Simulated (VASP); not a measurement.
The system is ScGa5S.

```
Sc Ga S
1.0
     4.20000    0.00000    0.00000
     0.00000    4.20000    0.00000
     0.00000    0.00000    7.26000
Sc Ga S
1 5 1
Direct
  0.00000 0.00000 0.00000
  0.00000 0.50000 0.69000
  0.50000 0.00000 0.69000
  0.00000 0.50000 0.31000
  0.50000 0.00000 0.31000
  0.50000 0.50000 0.00000
  0.00000 0.00000 0.50000
```

- Program: VASP 6.6.1
- Task: relaxation of cell and atoms
- Functional: PBE
- Potentials or basis: VASP PAW PBE potentials, release 64 (Sc_sv, Ga_d, S)
- Cutoff: 600 eV
- k mesh: 4 × 4 × 3
- Occupations: gaussian, width 0.2 eV
- Spin: no spin polarisation

At the start: pressure 6.2 GPa; volume 18.30 Å³/atom.

Task: How do energy, volume and symmetry change on relaxing?

Result: Over 16 steps the energy falls by 225.2 meV/atom and the volume is 19.10 Å³/atom (+4.4 %); space group P4/mmm (No. 123, to 0.1 Å) before and after.

Step by step:
```
step  energy change (eV)  largest force (eV/Å)  pressure (GPa)  volume (Å³)
   1              0.0000                1.1179            6.21       128.07
   2             -0.4260                0.7945           -0.40       141.67
   3             -0.4471                0.7347           -1.77       145.89
   4             -0.6610                0.7900           -2.03       144.61
   5             -1.1619                0.2861           -1.46       140.97
   6             -1.1323                0.8725            3.02       133.27
   7             -1.3411                0.0545           -0.15       137.97
   8             -1.3533                0.1817            0.35       136.99
   9             -1.4596                0.3251           -0.65       137.80
  10             -1.4705                0.3976           -0.95       138.06
  11             -1.4715                0.3758           -0.90       137.99
  12             -1.5236                0.3280            0.88       132.99
  13             -1.5241                0.3330            0.74       133.35
  14             -1.5723                0.0702           -0.08       134.64
  15             -1.5739                0.0173           -0.22       134.91
  16             -1.5766                0.0108            0.35       133.68
```

Final structure:
```
Sc Ga S
1.0
     3.94515    0.00000    0.00000
     0.00000    3.94515    0.00000
     0.00000    0.00000    8.58875
Sc Ga S
1 5 1
Cartesian
  0.0000 3.9452 8.5887
  0.0000 1.9726 6.3151
  1.9726 0.0000 6.3151
  0.0000 1.9726 2.2737
  1.9726 0.0000 2.2737
  1.9726 1.9726 8.5887
  0.0000 3.9452 4.2944
```

Caveat: the k points lie up to 0.40 Å⁻¹ apart in the final cell, too coarse for converged energies and pressures of a metal; a cell axis changed by over 15 % at a fixed basis, so the end point is rough.

Cost: the PBE cell relaxation behind this (7 atoms in its input) took 22 min of wall time on one MPI rank of Intel Xeon Platinum 8375C (Ice Lake). The command was `mpirun -np 1 vasp_std > vasp.out`. The host was shared, so the time is rough.
